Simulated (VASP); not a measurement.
# SmO3 (Im-3m) in VASP: further runs

The runs below take SmO3 through single point, relaxation of cell and atoms, with PBE.

Everything below comes from runs of VASP 6.6.1. Logs are shortened: lines on timing, memory, paths and dates and some standing lists are left out, and cuts for length are marked.

## (1) The cell of the first run

Symmetry: Im-3m, No. 229, cubic system. Conventional cell: a = 4.683 Å, b = 4.683 Å, c = 4.683 Å, α = 90.00°, β = 90.00°, γ = 90.00°. Within 3.1 Å of Sm (site symmetry m-3m) lie 6 O at 2.34 Å. O (site symmetry 4/mmm) has 2 Sm at 2.34 Å and 4 O at 2.34 Å within 3.1 Å.

The cell was built from a structure type or drawn by symmetry, and may not be a known phase.

## (2) Single point, PBE

Input file INCAR:

```
PREC     = Accurate       # precision mode
ENCUT    = 600            # plane-wave cutoff, eV
EDIFF    = 1E-6           # SCF threshold, eV
ISMEAR   = 0              # smearing method
SIGMA    = 0.1            # smearing width, eV
LREAL    = F              # projectors in reciprocal space
LASPH    = T              # aspherical terms in the spheres
NELM     = 200            # most SCF steps
ALGO     = Normal         # electronic algorithm
ISIF     = 2              # what is computed and relaxed
LWAVE    = F              # write WAVECAR
LCHARG   = F              # write CHGCAR
GGA      = PE             # functional
NBANDS   = 22             # bands
GGA_COMPAT= F            
LMAXMIX  = 6              # l up to which the mixer works
```

Input file KPOINTS:

```
regular mesh
0
Gamma
  6 6 6
```

Input file POSCAR:

```
SmO3
1.0
   -2.3413207377      2.3413207377      2.3413207377
    2.3413207377     -2.3413207377      2.3413207377
    2.3413207377      2.3413207377     -2.3413207377
Sm O
1 3
Direct
    0.0000000000      0.0000000000      0.0000000000
    0.0000000000      0.5000000000      0.5000000000
    0.5000000000      0.0000000000      0.5000000000
    0.5000000000      0.5000000000      0.0000000000
```

Potentials or basis: VASP PAW PBE potentials, release 64 (Sm_3, O), 4f in core.

Launch:

```sh
> cat potpaw_PBE.64/Sm_3/POTCAR potpaw_PBE.64/O/POTCAR > POTCAR
> mpirun -np 1 vasp_std > vasp.out
```

OUTCAR:

```text
PREC = Accurate
   ENCUT = 600
   EDIFF = 1E-6
   ISMEAR = 0
   LREAL = F
   LASPH = T
   NELM = 200
   ISIF = 2
   GGA = PE

 ion  position               nearest neighbor table
   1  0.000  0.000  0.000-   2 2.34   3 2.34   4 2.34   2 2.34   3 2.34   4 2.34
   2  0.000  0.500  0.500-   1 2.34   1 2.34
   3  0.500  0.000  0.500-   1 2.34   1 2.34
   4  0.500  0.500  0.000-   1 2.34   1 2.34

  LATTYP: Found a body centered cubic cell.
 ALAT       =     4.6826414754

  Lattice vectors:

 A1 = (  -2.3413207377,   2.3413207377,   2.3413207377)
 A2 = (   2.3413207377,  -2.3413207377,   2.3413207377)
 A3 = (   2.3413207377,   2.3413207377,  -2.3413207377)

Analysis of symmetry for initial positions (statically):
=====================================================================
 Subroutine PRICEL returns:
 Original cell was already a primitive cell.

 Routine SETGRP: Setting up the symmetry group for a
 body centered cubic supercell.

 Subroutine GETGRP returns: Found 48 space group operations
 (whereof 48 operations were pure point group operations)
 out of a pool of 48 trial point group operations.

The static configuration has the point symmetry O_h .

Analysis of symmetry for dynamics (positions and initial velocities):
=====================================================================
 Subroutine PRICEL returns:
 Original cell was already a primitive cell.

 Routine SETGRP: Setting up the symmetry group for a
 body centered cubic supercell.

 Subroutine GETGRP returns: Found 48 space group operations
 (whereof 48 operations were pure point group operations)
 out of a pool of 48 trial point group operations.

The dynamic configuration has the point symmetry O_h .

 Subroutine INISYM returns: Found 48 space group operations
 (whereof 48 operations are pure point group operations),
 and found     1 'primitive' translations

----------------------------------------------------------------------------------------

                                     Primitive cell

  volume of cell :      51.3384

  direct lattice vectors                    reciprocal lattice vectors
    -2.341320738  2.341320738  2.341320738     0.000000000  0.213554680  0.213554680
     2.341320738 -2.341320738  2.341320738     0.213554680  0.000000000  0.213554680
     2.341320738  2.341320738 -2.341320738     0.213554680  0.213554680  0.000000000

  length of vectors
     4.055286475  4.055286475  4.055286475     0.302011924  0.302011924  0.302011924

  position of ions in fractional coordinates (direct lattice)
     0.000000000  0.000000000  0.000000000
     0.000000000  0.500000000  0.500000000
     0.500000000  0.000000000  0.500000000
     0.500000000  0.500000000  0.000000000

  ion indices of the primitive-cell ions
   primitive index   ion index
                 1           1
                 2           2
                 3           3
                 4           4

----------------------------------------------------------------------------------------

 KPOINTS: regular mesh

Automatic generation of k-mesh.
 Grid dimensions read from file:
 generate k-points for:    6    6    6

 Generating k-lattice:

  Cartesian coordinates                     Fractional coordinates (reciprocal lattice)
     0.000000000  0.035592447  0.035592447     0.166666667  0.000000000  0.000000000
     0.035592447  0.000000000  0.035592447     0.000000000  0.166666667  0.000000000
     0.035592447  0.035592447  0.000000000     0.000000000  0.000000000  0.166666667

  Length of vectors
     0.050335321  0.050335321  0.050335321

  Shift w.r.t. Gamma in fractional coordinates (k-lattice)
     0.000000000  0.000000000  0.000000000

 Subroutine IBZKPT returns following result:
 ===========================================

 Found     16 irreducible k-points:

 Following reciprocal coordinates:
            Coordinates               Weight
  0.000000  0.000000  0.000000      1.000000
  0.166667  0.000000  0.000000     12.000000
  0.333333  0.000000  0.000000     12.000000
  0.500000  0.000000  0.000000      6.000000
  0.166667  0.166667  0.000000     24.000000
  0.333333  0.166667 -0.000000     48.000000
[... 8 lines left out ...]
  0.500000  0.500000  0.333333     12.000000
  0.500000  0.500000  0.500000      1.000000
   k-points           NKPTS =     16   k-points in BZ     NKDIM =     16   number of bands    NBANDS=     22
   number of dos      NEDOS =    301   number of ions     NIONS =      4
   total plane-waves  NPLWV =  32768
   dimension x,y,z NGX =    32 NGY =   32 NGZ =   32
   dimension x,y,z NGXF=    64 NGYF=   64 NGZF=   64
   ions per type =               1   3
   NGX,Y,Z   is equivalent  to a cutoff of  13.12, 13.12, 13.12 a.u.
   NGXF,Y,Z  is equivalent  to a cutoff of  26.24, 26.24, 26.24 a.u.
 SYSTEM =  unknown system
   PREC   = accura    normal or accurate (medium, high low for compatibility)
   ISTART =      0    job   : 0-new  1-cont  2-samecut
   ICHARG =      2    charge: 1-file 2-atom 10-const
   ISPIN  =      1    spin polarized calculation?
   LNONCOLLINEAR =      F non collinear calculations
   LSORBIT =      F    spin-orbit coupling
   LASPH  =      T    aspherical Exc in radial PAW
   ENCUT  =  600.0 eV  44.10 Ry    6.64 a.u.   8.10  8.10  8.10*2*pi/ulx,y,z
   NELM   =    200;   NELMIN=  2; NELMDL= -5     # of ELM steps
   EDIFF  = 0.1E-05   stopping-criterion for ELM
   LREAL  =      F    real-space projection
   EDIFFG = 0.1E-04   stopping-criterion for IOM
   NSW    =      0    number of steps for IOM
   IBRION =     -1    ionic relax: 0-MD 1-quasi-New 2-CG
   NFREE  =      0    steps in history (QN), initial steepest desc. (CG)
   ISIF   =      2    stress and relaxation
   ISYM   =      2    0-nonsym 1-usesym 2-fastsym
   POTIM  = 0.5000    time-step for ionic-motion
   TEBEG  =    0.0;   TEEND  =   0.0 temperature during run
   PSTRESS=    0.0 pullay stress
   NELECT =      29.0000    total number of electrons
   NUPDOWN=      -1.0000    fix difference up-down
   EMIN   =  10.00;   EMAX   =-10.00  energy-range for DOS
   EFERMI =   0.00;   METHOD = LEGACY
   ISMEAR =     0;   SIGMA  =   0.10  broadening in eV -4-tet -1-fermi 0-gaus
   EFERMI_NEDOS =   21; number of points for ismear=-14 and -15
   IALGO  =     38    algorithm
   IMIX   =      4    mixing-type and parameters
     AMIX     =   0.40;   BMIX     =  1.00
     AMIX_MAG =   1.60;   BMIX_MAG =  1.00
  volume/ion in A,a.u.               =      12.83        86.61
  Fermi-wavevector in a.u.,A,eV,Ry     =   1.353297  2.557361 24.917899  1.831414
  Thomas-Fermi vector in A             =   2.480564
   LORBIT       =      0    0 simple, 1 ext, 2 COOP (PROOUT), +10 PAW based schemes
   GGA     = PE    functional components
   LHFCALC =     F    Hartree Fock is set to
   AEXX    =    0.0000 exact exchange contribution
   IVDW    =     0    specifies the selected vdW correction
   LEPSILON=     F    determine dielectric tensor
   LRPA    =     F    only Hartree local field effects (RPA)
 non-spin polarized calculation
 Gauss-broadening in eV      SIGMA  =   0.10
  energy-cutoff  :      600.00
  volume of cell :       51.34
 maximum number of plane-waves:      1732
   NGX = 17   NGY = 17   NGZ = 17

 number of electron      28.9999995 magnetization

 Free energy of the ion-electron system (eV)
  ---------------------------------------------------
  ext. energy  EPLUGINS =         0.00000000
  ---------------------------------------------------
  free energy    TOTEN  =       -25.13989195 eV

  energy without entropy =      -25.13989163  energy(sigma->0) =      -25.13989179

 E-fermi :   2.1462     XC(G=0): -10.8590

 val. band max:        1.8297326544   @ k =   0.3333   0.0000   0.0000
 cond. band min:       2.4817380361   @ k =  -0.3333   0.5000   0.1667
 fundamental gap:      0.6520053818
 Fermi energy:         2.1461501765

 k-point     1 :       0.0000    0.0000    0.0000
  band No.  band energies     occupation
      1     -37.0028      2.00000
      2     -16.4583      2.00000
      3     -16.4583      2.00000
      4     -16.4583      2.00000
      5     -16.0787      2.00000
      6     -14.0133      2.00000
[... 14 lines left out ...]
     21       9.8482      0.00000
     22       9.8482      0.00000

 k-point     2 :       0.1667    0.0000    0.0000
  band No.  band energies     occupation
      1     -36.9969      2.00000
      2     -17.1127      2.00000
      3     -16.6391      2.00000
      4     -16.4787      2.00000
      5     -15.3478      2.00000
      6     -14.0311      2.00000
[... 14 lines left out ...]
     21      10.2805      0.00000
     22      10.7345      0.00000

 k-point     3 :       0.3333    0.0000    0.0000
  band No.  band energies     occupation
      1     -36.9850      2.00000
      2     -17.6420      2.00000
      3     -16.9258      2.00000
      4     -16.5192      2.00000
      5     -14.8731      2.00000
      6     -13.8393      2.00000
[... 14 lines left out ...]
     21      11.8499      0.00000
     22      12.4298      0.00000

 k-point     4 :       0.5000    0.0000    0.0000
  band No.  band energies     occupation
      1     -36.9791      2.00000
      2     -17.8241      2.00000
      3     -17.0459      2.00000
      4     -16.5392      2.00000
      5     -14.8377      2.00000
      6     -13.6126      2.00000
[... 14 lines left out ...]
     21      13.1742      0.00000
     22      13.2900      0.00000

 k-point     5 :       0.1667    0.1667    0.0000
  band No.  band energies     occupation
      1     -36.9880      2.00000
      2     -17.4953      2.00000
      3     -16.7490      2.00000
      4     -16.7418      2.00000
      5     -14.7224      2.00000
      6     -14.0553      2.00000
[... 217 lines left out ...]
 k-point    14 :      -0.3333    0.3333    0.3333
  band No.  band energies     occupation
      1     -36.9748      2.00000
      2     -17.4236      2.00000
      3     -16.5985      2.00000
      4     -16.5985      2.00000
      5     -15.0977      2.00000
      6     -14.6972      2.00000
[... 14 lines left out ...]
     21      10.6918      0.00000
     22      13.6535      0.00000

 k-point    15 :       0.5000    0.5000    0.3333
  band No.  band energies     occupation
      1     -36.9714      2.00000
      2     -17.1115      2.00000
      3     -16.8249      2.00000
      4     -16.6245      2.00000
      5     -15.1073      2.00000
      6     -14.7964      2.00000
[... 14 lines left out ...]
     21      10.5110      0.00000
     22      14.1271      0.00000

 k-point    16 :       0.5000    0.5000    0.5000
  band No.  band energies     occupation
      1     -36.9689      2.00000
      2     -16.6524      2.00000
      3     -16.6524      2.00000
      4     -16.6524      2.00000
      5     -15.3983      2.00000
      6     -15.3983      2.00000
[... 14 lines left out ...]
     21       9.7099      0.00000
     22      15.3448      0.00000

------------------------ aborting loop because EDIFF is reached ----------------------------------------

  FORCE on cell =-STRESS in cart. coord.  units (eV):
  Direction    XX          YY          ZZ          XY          YZ          ZX
  --------------------------------------------------------------------------------------
  -------------------------------------------------------------------------------------
  Total        0.2484965      0.2484965      0.2484965      0.0000000      0.0000000      0.0000000
  in kB        7.7551142      7.7551142      7.7551142      0.0000000      0.0000000      0.0000000
  external PRESSURE =       7.7551142 kB  Pullay stress =       0.0000000 kB

 VOLUME and BASIS-vectors are now :
 -----------------------------------------------------------------------------
  energy-cutoff  :      600.00
  volume of cell :       51.34
      direct lattice vectors                 reciprocal lattice vectors
    -2.341320738  2.341320738  2.341320738     0.000000000  0.213554680  0.213554680
     2.341320738 -2.341320738  2.341320738     0.213554680  0.000000000  0.213554680
     2.341320738  2.341320738 -2.341320738     0.213554680  0.213554680  0.000000000

 POSITION                                       TOTAL-FORCE (eV/Angst)
 -----------------------------------------------------------------------------------
      0.00000      0.00000      0.00000        -0.000000      0.000000      0.000000
      2.34132      0.00000      0.00000        -0.000000     -0.000000      0.000000
      0.00000      2.34132      0.00000        -0.000000      0.000000     -0.000000
      0.00000      0.00000      2.34132         0.000000      0.000000      0.000000
 -----------------------------------------------------------------------------------
    total drift:                               -0.000000     -0.000000      0.000000

  FREE ENERGIE OF THE ION-ELECTRON SYSTEM (eV)
  ---------------------------------------------------
  free  energy   TOTEN  =       -25.1398919528 eV

  energy  without entropy=      -25.1398916347  energy(sigma->0) =      -25.13989179
```

It took 11 s on 1 thread of AMD EPYC 9R45 (Zen 5), shared host; peak memory 0.15 GiB.

Results:

```
Free energy            : -25.1399 eV
Pressure               : 0.8 GPa
Band gap on the k mesh : zero (an odd number of electrons rules out a gap without spin polarisation)
```

Caveat: spin-orbit coupling is left out, which moves the levels of the heavy elements; the 4f electrons are frozen in the core, so they carry no moment and show no levels; an odd number of electrons without spin polarisation forces a metal; a magnetic or distorted state may lie lower; the run has no spin polarisation. With open d or f shells a metallic result of PBE can be an artefact of self-interaction; +U or a hybrid may open a gap.

(Continued in part 2 of 2.)
